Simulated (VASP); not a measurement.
Here is a VASP 6.6.1 calculation.

INCAR

```
  PREC = Accurate
  ENCUT = 500
  EDIFF = 1E-6
  ISMEAR = -1
  SIGMA = 0.05
  LREAL = F
  LASPH = T
  NELM = 120
  ALGO = Normal
  ISIF = 2
  LWAVE = F
  LCHARG = F
  GGA = PE
  NBANDS = 16
  GGA_COMPAT = F
```

KPOINTS

```
Automatic mesh
0
Gamma
  7 7 4
```

File POSCAR:

```
Te
1.0
    4.5195987764      0.0000000000      0.0000000000
   -2.2597993882      3.9140873553      0.0000000000
    0.0000000000      0.0000000000      5.9603672619
Te
3
Direct
    0.2677026673      0.0000000000      0.3333333333
    0.0000000000      0.2677026673      0.6666666667
    0.7322973327      0.7322973327      0.0000000000
```

Potentials or basis: VASP PAW PBE potentials, release 64 (Te).

The run is started by

```console
$ cat potpaw_PBE.64/Te/POTCAR > POTCAR
$ mpirun -np 1 vasp_std > vasp.out
```

(1) Predict the largest force.

(2) Predict the band gap on the k mesh.

(3) Estimate the pressure.

## Answers

(1) 0.008 eV/Å.

(2) 0.60 eV (least direct gap 0.82 eV).

(3) 0.0 GPa.

Caveat: spin-orbit coupling is left out, which moves the levels of the heavy elements.

The PBE single point behind this (3 atoms in its input) needed 69 s on one MPI rank of Intel Xeon 8481C. The host was shared with other jobs, which can slow a run.
